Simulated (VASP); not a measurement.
# Mo (P6/mmm) in VASP: notebook

The runs below take Mo through single point, with PBEsol.

Program: VASP 6.6.1. These are calculated values, not measurements. Logs are shortened: lines on timing, memory, paths and dates and some standing lists are left out, and cuts for length are marked.

### Step 1. The cell of the first run

Symmetry: P6/mmm, No. 191, hexagonal system. Conventional cell: a = 2.804 Å, b = 2.804 Å, c = 2.427 Å, α = 90.00°, β = 90.00°, γ = 120.00°. Mo (site symmetry 6/mmm) has 8 Mo at 2.43 to 2.80 Å within 3.2 Å.

This isn't the form of Mo at room conditions, which is bcc.

### Step 2. Single point, PBEsol (strain +0.025 along x and y, -0.050 along z)

Input file INCAR:

```
SYSTEM = Mo
ALGO     = Normal         ! electronic algorithm
EDIFF    = 1E-6           ! SCF threshold, eV
ENCUT    = 520            ! plane-wave cutoff, eV
GGA      = PS             ! functional
ISIF     = 2              ! what is computed and relaxed
ISMEAR   = 0              ! smearing method
LASPH    = .True.         ! aspherical terms in the spheres
LCHARG   = .False.        ! write CHGCAR
LREAL    = .False.        ! projectors in reciprocal space
LWAVE    = .False.        ! write WAVECAR
NBANDS   = 13             ! bands
NELM     = 100            ! most SCF steps
PREC     = Accurate       ! precision mode
SIGMA    = 0.15           ! smearing width, eV
```

Input file KPOINTS:

```
k-points
0
Gamma
  18 18 18
  0 0 0
```

Input file POSCAR:

```
Mo
1.0
    2.8038981571      0.0000000000      0.0000000000
   -1.4019490786      2.4282470337      0.0000000000
    0.0000000000      0.0000000000      2.4274216650
Mo
1
Direct
    0.0000000000      0.0000000000      0.5000000000
```

Potentials or basis: VASP PAW PBE potentials, release 64 (Mo_sv).

Launch:

```bash
$ cat potpaw_PBE.64/Mo_sv/POTCAR > POTCAR
$ mpirun -np 1 vasp_std > vasp.out
```

OUTCAR:

```text
SYSTEM = Mo
   EDIFF = 1E-6
   ENCUT = 520
   GGA = PS
   ISIF = 2
   ISMEAR = 0
   LASPH = .True.
   LREAL = .False.
   NELM = 100
   PREC = Accurate

 ion  position               nearest neighbor table
   1  0.000  0.000  0.500-

  LATTYP: Found a hexagonal cell.
 ALAT       =     2.8038981571
 C/A-ratio  =     0.8657310391

  Lattice vectors:

 A1 = (   2.8038981571,   0.0000000000,   0.0000000000)
 A2 = (  -1.4019490786,   2.4282470337,   0.0000000000)
 A3 = (   0.0000000000,   0.0000000000,   2.4274216650)

Analysis of symmetry for initial positions (statically):
=====================================================================
 Subroutine PRICEL returns:
 Original cell was already a primitive cell.

 Routine SETGRP: Setting up the symmetry group for a
 hexagonal supercell.

 Subroutine GETGRP returns: Found 24 space group operations
 (whereof 24 operations were pure point group operations)
 out of a pool of 24 trial point group operations.

The static configuration has the point symmetry D_6h.

Analysis of symmetry for dynamics (positions and initial velocities):
=====================================================================
 Subroutine PRICEL returns:
 Original cell was already a primitive cell.

 Routine SETGRP: Setting up the symmetry group for a
 hexagonal supercell.

 Subroutine GETGRP returns: Found 24 space group operations
 (whereof 24 operations were pure point group operations)
 out of a pool of 24 trial point group operations.

The dynamic configuration has the point symmetry D_6h.

 Subroutine INISYM returns: Found 24 space group operations
 (whereof 24 operations are pure point group operations),
 and found     1 'primitive' translations

----------------------------------------------------------------------------------------

                                     Primitive cell

  volume of cell :      16.5272

  direct lattice vectors                    reciprocal lattice vectors
     2.803898157  0.000000000  0.000000000     0.356646334  0.205909857  0.000000000
    -1.401949079  2.428247034  0.000000000     0.000000000  0.411819714  0.000000000
     0.000000000  0.000000000  2.427421665     0.000000000  0.000000000  0.411959741

  length of vectors
     2.803898157  2.803898157  2.427421665     0.411819714  0.411819714  0.411959741

  position of ions in fractional coordinates (direct lattice)
     0.000000000  0.000000000  0.500000000

  ion indices of the primitive-cell ions
   primitive index   ion index
                 1           1

----------------------------------------------------------------------------------------

 KPOINTS: k-points

Automatic generation of k-mesh.
 Grid dimensions read from file:
 generate k-points for:   18   18   18

 Generating k-lattice:

  Cartesian coordinates                     Fractional coordinates (reciprocal lattice)
     0.019813685  0.011439437  0.000000000     0.055555556  0.000000000  0.000000000
     0.000000000  0.022878873  0.000000000     0.000000000  0.055555556  0.000000000
     0.000000000  0.000000000  0.022886652     0.000000000  0.000000000  0.055555556

  Length of vectors
     0.022878873  0.022878873  0.022886652

  Shift w.r.t. Gamma in fractional coordinates (k-lattice)
     0.000000000  0.000000000  0.000000000

 Subroutine IBZKPT returns following result:
 ===========================================

 Found    370 irreducible k-points:

 Following reciprocal coordinates:
            Coordinates               Weight
  0.000000  0.000000  0.000000      1.000000
  0.055556  0.000000  0.000000      6.000000
  0.111111  0.000000  0.000000      6.000000
  0.166667  0.000000  0.000000      6.000000
  0.222222  0.000000  0.000000      6.000000
  0.277778  0.000000  0.000000      6.000000
[... 16 lines left out ...]
  0.333333  0.111111  0.000000     12.000000
  0.388889  0.111111  0.000000     12.000000
 [... further k-points ...]
   k-points           NKPTS =    370   k-points in BZ     NKDIM =    370   number of bands    NBANDS=     13
   number of dos      NEDOS =    301   number of ions     NIONS =      1
   total plane-waves  NPLWV =  10368
   dimension x,y,z NGX =    24 NGY =   24 NGZ =   18
   dimension x,y,z NGXF=    48 NGYF=   48 NGZF=   36
   ions per type =               1
   NGX,Y,Z   is equivalent  to a cutoff of  14.23, 14.23, 12.33 a.u.
   NGXF,Y,Z  is equivalent  to a cutoff of  28.46, 28.46, 24.66 a.u.
 SYSTEM =  Mo
   PREC   = accura    normal or accurate (medium, high low for compatibility)
   ISTART =      0    job   : 0-new  1-cont  2-samecut
   ICHARG =      2    charge: 1-file 2-atom 10-const
   ISPIN  =      1    spin polarized calculation?
   LNONCOLLINEAR =      F non collinear calculations
   LSORBIT =      F    spin-orbit coupling
   LASPH  =      T    aspherical Exc in radial PAW
   ENCUT  =  520.0 eV  38.22 Ry    6.18 a.u.   5.21  5.21  4.51*2*pi/ulx,y,z
   NELM   =    100;   NELMIN=  2; NELMDL= -5     # of ELM steps
   EDIFF  = 0.1E-05   stopping-criterion for ELM
   LREAL  =      F    real-space projection
   EDIFFG = 0.1E-04   stopping-criterion for IOM
   NSW    =      0    number of steps for IOM
   IBRION =     -1    ionic relax: 0-MD 1-quasi-New 2-CG
   NFREE  =      0    steps in history (QN), initial steepest desc. (CG)
   ISIF   =      2    stress and relaxation
   ISYM   =      2    0-nonsym 1-usesym 2-fastsym
   POTIM  = 0.5000    time-step for ionic-motion
   TEBEG  =    0.0;   TEEND  =   0.0 temperature during run
   PSTRESS=    0.0 pullay stress
   NELECT =      14.0000    total number of electrons
   NUPDOWN=      -1.0000    fix difference up-down
   EMIN   =  10.00;   EMAX   =-10.00  energy-range for DOS
   EFERMI =   0.00;   METHOD = LEGACY
   ISMEAR =     0;   SIGMA  =   0.15  broadening in eV -4-tet -1-fermi 0-gaus
   EFERMI_NEDOS =   21; number of points for ismear=-14 and -15
   IALGO  =     38    algorithm
   IMIX   =      4    mixing-type and parameters
     AMIX     =   0.40;   BMIX     =  1.00
     AMIX_MAG =   1.60;   BMIX_MAG =  1.00
  volume/ion in A,a.u.               =      16.53       111.53
  Fermi-wavevector in a.u.,A,eV,Ry     =   1.548998  2.927181 32.645730  2.399393
  Thomas-Fermi vector in A             =   2.653868
   LORBIT       =      0    0 simple, 1 ext, 2 COOP (PROOUT), +10 PAW based schemes
   GGA     = PS    functional components
   LHFCALC =     F    Hartree Fock is set to
   AEXX    =    0.0000 exact exchange contribution
   IVDW    =     0    specifies the selected vdW correction
   LEPSILON=     F    determine dielectric tensor
   LRPA    =     F    only Hartree local field effects (RPA)
 non-spin polarized calculation
 Gauss-broadening in eV      SIGMA  =   0.15
  energy-cutoff  :      520.00
  volume of cell :       16.53
 maximum number of plane-waves:       459
 NGX is ok and might be reduce to    24

 number of electron      14.0000001 magnetization

 Free energy of the ion-electron system (eV)
  ---------------------------------------------------
  ext. energy  EPLUGINS =         0.00000000
  ---------------------------------------------------
  free energy    TOTEN  =       -10.85017497 eV

  energy without entropy =      -10.83786636  energy(sigma->0) =      -10.84402066

 E-fermi :  11.2879     XC(G=0): -13.1194

 val. band max:       11.2868962382   @ k =   0.2222   0.0000   0.3889
 cond. band min:      11.2883909100   @ k =   0.1667   0.0000   0.0000
 fundamental gap:      0.0014946718
 Fermi energy:        11.2879123187

 k-point     1 :       0.0000    0.0000    0.0000
  band No.  band energies     occupation
      1     -49.5356      2.00000
      2     -22.9657      2.00000
      3     -22.9657      2.00000
      4     -22.3250      2.00000
      5       4.6350      2.00000
      6       6.9477      2.00000
      7      10.3854      2.00000
      8      10.3854      2.00000
      9      15.9412      0.00000
     10      15.9412      0.00000
     11      23.8521      0.00000
     12      29.2787      0.00000
     13      31.0749      0.00000

 k-point     2 :       0.0556    0.0000    0.0000
  band No.  band energies     occupation
      1     -49.5305      2.00000
      2     -23.0020      2.00000
      3     -22.9739      2.00000
      4     -22.3217      2.00000
      5       4.7526      2.00000
      6       6.9853      2.00000
      7      10.2710      2.00000
      8      10.4885      2.00000
      9      15.8443      0.00000
     10      15.9243      0.00000
     11      24.1151      0.00000
     12      29.4881      0.00000
     13      30.5641      0.00000

 k-point     3 :       0.1111    0.0000    0.0000
  band No.  band energies     occupation
      1     -49.5157      2.00000
      2     -23.1055      2.00000
      3     -22.9972      2.00000
      4     -22.3121      2.00000
      5       5.0884      2.00000
      6       7.0957      2.00000
      7       9.9751      2.00000
      8      10.7937      2.00000
      9      15.5769      0.00000
     10      15.8759      0.00000
     11      24.8305      0.00000
     12      29.4228      0.00000
     13      30.0856      0.00000

 k-point     4 :       0.1667    0.0000    0.0000
  band No.  band energies     occupation
      1     -49.4930      2.00000
      2     -23.2619      2.00000
      3     -23.0328      2.00000
      4     -22.2974      2.00000
      5       5.5864      2.00000
      6       7.2662      2.00000
      7       9.6232      2.00000
      8      11.2884      0.99640
      9      15.1967      0.00000
     10      15.8026      0.00000
     11      25.6915      0.00000
     12      28.2782      0.00000
     13      29.3514      0.00000

 k-point     5 :       0.2222    0.0000    0.0000
  band No.  band energies     occupation
      1     -49.4650      2.00000
      2     -23.4503      2.00000
      3     -23.0762      2.00000
      4     -22.2792      2.00000
      5       6.1365      2.00000
      6       7.4470      2.00000
      7       9.4159      2.00000
      8      11.9494      0.00000
      9      14.7699      0.00000
     10      15.7142      0.00000
     11      25.5868      0.00000
     12      28.2539      0.00000
     13      28.3392      0.00000
[... 257 lines left out ...]
 k-point    22 :       0.2778    0.1111    0.0000
  band No.  band energies     occupation
      1     -49.3992      2.00000
      2     -23.8222      2.00000
      3     -23.2341      2.00000
      4     -22.2368      2.00000
      5       7.1473      2.00000
      6       7.7008      2.00000
      7       9.6762      2.00000
      8      14.0080      0.00000
      9      14.2229      0.00000
     10      15.3698      0.00000
     11      22.9754      0.00000
     12      24.9928      0.00000
     13      30.5113      0.00000

 k-point    23 :       0.3333    0.1111    0.0000
  band No.  band energies     occupation
      1     -49.3773      2.00000
      2     -23.9477      2.00000
      3     -23.2787      2.00000
      4     -22.2228      2.00000
      5       7.1275      2.00000
      6       7.7485      2.00000
      7      10.4689      2.00000
      8      13.7694      0.00000
      9      15.1409      0.00000
     10      15.2765      0.00000
     11      21.7285      0.00000
     12      24.1202      0.00000
     13      29.9926      0.00000

 k-point    24 :       0.3889    0.1111    0.0000
  band No.  band energies     occupation
      1     -49.3630      2.00000
      2     -24.0288      2.00000
      3     -23.3076      2.00000
      4     -22.2136      2.00000
      5       7.0226      2.00000
      6       7.8446      2.00000
      7      11.1422      1.83062
      8      13.6192      0.00000
      9      15.2163      0.00000
     10      15.8584      0.00000
     11      20.8016      0.00000
     12      23.4326      0.00000
     13      29.6275      0.00000

 [... further k-points ...]
[... 5 lines left out ...]
  --------------------------------------------------------------------------------------
  -------------------------------------------------------------------------------------
  Total       -0.6603614     -0.6603614      0.7732765      0.0000000      0.0000000      0.0000000
  in kB      -64.0165041    -64.0165041     74.9626735      0.0000000      0.0000000      0.0000000
  external PRESSURE =     -17.6901116 kB  Pullay stress =       0.0000000 kB

 VOLUME and BASIS-vectors are now :
 -----------------------------------------------------------------------------
  energy-cutoff  :      520.00
  volume of cell :       16.53
      direct lattice vectors                 reciprocal lattice vectors
     2.803898157  0.000000000  0.000000000     0.356646334  0.205909857  0.000000000
    -1.401949079  2.428247034  0.000000000     0.000000000  0.411819714  0.000000000
     0.000000000  0.000000000  2.427421665     0.000000000  0.000000000  0.411959741

 POSITION                                       TOTAL-FORCE (eV/Angst)
 -----------------------------------------------------------------------------------
      0.00000      0.00000      1.21371         0.000000      0.000000      0.000000
 -----------------------------------------------------------------------------------
    total drift:                                0.000000      0.000000      0.000000

  FREE ENERGIE OF THE ION-ELECTRON SYSTEM (eV)
  ---------------------------------------------------
  free  energy   TOTEN  =       -10.8501749683 eV

  energy  without entropy=      -10.8378663613  energy(sigma->0) =      -10.84402066
```

Wall time 25 s (1 thread of Intel Xeon Platinum 8559C (Emerald Rapids), shared host); peak memory 0.19 GiB.

What came out:

```
Free energy            : -10.8502 eV
Pressure               : -1.8 GPa
Band gap on the k mesh : zero (bands 7 and 8 overlap by 1.74 eV)
```

Caveat: the cell differs from its parent crystal (strain +0.025 along x and y, -0.050 along z); the stress differs along the axes, from -6 to 7 GPa; the PAW data sets were made with another functional, which shifts forces and pressure a little.

### Step 3. Single point, PBEsol (strain +0.000 along x and y, +0.025 along z)

Input file INCAR:

```
SYSTEM = Mo
ALGO = Fast
EDIFF = 1E-7
ENCUT = 520
GGA = PS
ISIF = 2
ISMEAR = 0
LASPH = .TRUE.
LCHARG = .FALSE.
LREAL = .FALSE.
LWAVE = .FALSE.
NBANDS = 13
NELM = 80
PREC = Accurate
SIGMA = 0.15
```

Input file KPOINTS:

```
k-points
0
G
  18 18 18
  0 0 0
```

Input file POSCAR:

```
Mo
1.0
    2.7355103972      0.0000000000      0.0000000000
   -1.3677551986      2.3690214963      0.0000000000
    0.0000000000      0.0000000000      2.6190602175
Mo
1
Direct
    0.0000000000      0.0000000000      0.5000000000
```

Potentials or basis: VASP PAW PBE potentials, release 64 (Mo_sv).

Launch:

```bash
$ cat potpaw_PBE.64/Mo_sv/POTCAR > POTCAR
$ mpirun -np 1 vasp_std > vasp.out
```

It took 35 s on 1 thread of Intel Xeon Platinum 8559C (Emerald Rapids), shared host; peak memory 0.18 GiB.

Results (log left out):

```
Free energy            : -10.8364 eV
Pressure               : -8.0 GPa
Band gap on the k mesh : zero (bands 7 and 8 overlap by 1.62 eV)
```

Stress tensor (GPa, compression positive):
```
 -3.25   0.00   0.00
  0.00  -3.25   0.00
  0.00   0.00 -17.40
```

Levels at points of the mesh, in eV from the Fermi level:
```csv
k point,band 3,band 4,band 5,band 6,band 7,band 8,band 9,band 10,band 11,band 12
"(0.00, 0.00, 0.00)",-34.30,-34.30,-6.81,-4.21,-0.89,-0.89,3.84,3.84,13.09,14.84
"(0.50, 0.00, 0.00)",-34.62,-34.24,-4.89,-2.96,0.58,1.03,3.15,4.41,10.03,13.44
"(0.00, 0.00, 0.50)",-34.18,-34.18,-3.91,-0.26,-0.19,-0.19,0.98,0.98,9.13,15.90
"(0.50, 0.00, 0.50)",-35.47,-34.48,-5.18,-3.54,-0.28,4.69,5.64,6.12,6.95,15.82
```

Caveat: the cell differs from its parent crystal (strain +0.000 along x and y, +0.025 along z); the stress differs along the axes, from -17 to -3 GPa; the PAW data sets were made with another functional, which shifts forces and pressure a little.

### Step 4. Single point, PBEsol (strain +0.025 along x and y, -0.025 along z)

Input file INCAR:

```
PREC = Accurate
ENCUT = 520
EDIFF = 1E-6
ISMEAR = 0
SIGMA = 0.15
LREAL = False
LASPH = True
NELM = 60
ALGO = Fast
ISIF = 2
LWAVE = False
LCHARG = False
GGA = PS
NBANDS = 13
```

Input file KPOINTS:

```
regular mesh
0
Gamma
  18 18 18
```

Input file POSCAR:

```
Mo
1.0
    2.8038981571      0.0000000000      0.0000000000
   -1.4019490786      2.4282470337      0.0000000000
    0.0000000000      0.0000000000      2.4913011825
Mo
1
Direct
    0.0000000000      0.0000000000      0.5000000000
```

Launch:

```bash
$ cat potpaw_PBE.64/Mo_sv/POTCAR > POTCAR
$ mpirun -np 1 vasp_std > vasp.out
```

It took 30 s on 1 thread of Intel Xeon Platinum 8559C (Emerald Rapids), shared host; peak memory 0.19 GiB.

The run converged. Its results:

```yaml
Free_energy: -10.8548 eV
Pressure: -7.9 GPa
Band_gap_on_the_k_mesh: zero (bands 7 and 8 overlap by 1.70 eV)
```

Stress tensor (GPa, compression positive):
```
-9.90  0.00  0.00
 0.00 -9.90  0.00
 0.00  0.00 -3.76
```

Levels at points of the mesh, in eV from the Fermi level:
```tsv
k point	band 4	band 5	band 6	band 7	band 8	band 9	band 10	band 11
(0.00, 0.00, 0.00)	-33.89	-6.62	-4.19	-0.85	-0.85	4.30	4.30	12.71
(0.50, 0.00, 0.00)	-33.78	-4.64	-3.26	0.85	1.73	3.74	4.02	9.42
(0.00, 0.00, 0.50)	-34.08	-3.24	0.16	0.16	0.35	0.35	0.50	11.01
(0.50, 0.00, 0.50)	-34.33	-5.15	-2.83	-0.78	4.48	6.25	6.64	7.14
```

Caveat: the cell differs from its parent crystal (strain +0.025 along x and y, -0.025 along z); the stress differs along the axes, from -10 to -4 GPa; the PAW data sets were made with another functional, which shifts forces and pressure a little.

### Step 5. The runs side by side

| cell | gap on the mesh (eV) | pressure (GPa) |
| --- | --- | --- |
| a = 2.804, b = 2.804, c = 2.427 Å, angles 90.0, 90.0, 120.0°, 1 atom | none | -1.8 |
| a = 2.736, b = 2.736, c = 2.619 Å, angles 90.0, 90.0, 120.0°, 1 atom | none | -8.0 |
| a = 2.804, b = 2.804, c = 2.491 Å, angles 90.0, 90.0, 120.0°, 1 atom | none | -7.9 |

Alike in all rows: task single point; level PBEsol; potentials or basis VASP PAW PBE potentials, release 64 (Mo_sv); no spin polarisation; k mesh 18 × 18 × 18; cutoff (eV) 520; smearing gaussian 0.15 eV.

Caveats: the PAW data sets were made with another functional, which shifts forces and pressure a little; the stress differs along the axes, from -6 to 7 GPa (at least some runs); the stress differs along the axes, from -17 to -3 GPa (at least some runs); the stress differs along the axes, from -10 to -4 GPa (at least some runs).

Total energies depend on the potentials used, so only differences within one code and one set of settings carry meaning.
